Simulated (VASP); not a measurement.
The system is HfO2.

```
CELL_PARAMETERS angstrom
5.08032 0.00000 0.00000
0.00000 5.16487 0.00000
0.00000 0.00000 4.89088
ATOMIC_POSITIONS crystal
Hf 0.27741 0.28180 0.72793
Hf 0.77741 0.21820 0.27207
Hf 0.72259 0.71820 0.72793
Hf 0.22259 0.78180 0.27207
O 0.50000 0.50000 0.42438
O 0.00000 0.00000 0.57562
O 0.50000 0.00000 0.51095
O 0.00000 0.50000 0.48905
O 0.31318 0.66365 0.89547
O 0.81318 0.83635 0.10453
O 0.68682 0.33635 0.89547
O 0.18682 0.16365 0.10453
```

Base run:

* Program: VASP 6.6.1
* Functional: PBE
* Potentials or basis: VASP PAW PBE potentials, release 64 (Hf_pv, O)
* Cutoff: 520 eV
* k mesh: 4 × 4 × 4
* Occupations: fermi-dirac, width 0.02 eV
* Spin: no spin polarisation

Its results: band gap on the k mesh 3.82 eV; pressure 6.5 GPa; largest force 0.106 eV/Å.

Task: The run is repeated on the same cell with these changes: functional from PBE to r2SCAN. What comes out?

Result: Band gap on the k mesh 4.35 eV; pressure 0.3 GPa; largest force 0.016 eV/Å.

Caveats: spin-orbit coupling is left out, which moves the levels of the heavy elements; the cell stands under pressure (at least some runs); the PAW data sets were made with another functional, which shifts forces and pressure a little (at least some runs).

A k mesh can miss the band edges.

Time and hardware: of two timed runs behind this (inputs of 12 atoms), the shorter needed 2.3 min of wall time and the longer 9.3 min, on one MPI rank of AMD EPYC 9R45 (Zen 5). Launch command: `mpirun -np 1 vasp_std > vasp.out`. The hosts were shared with other jobs.
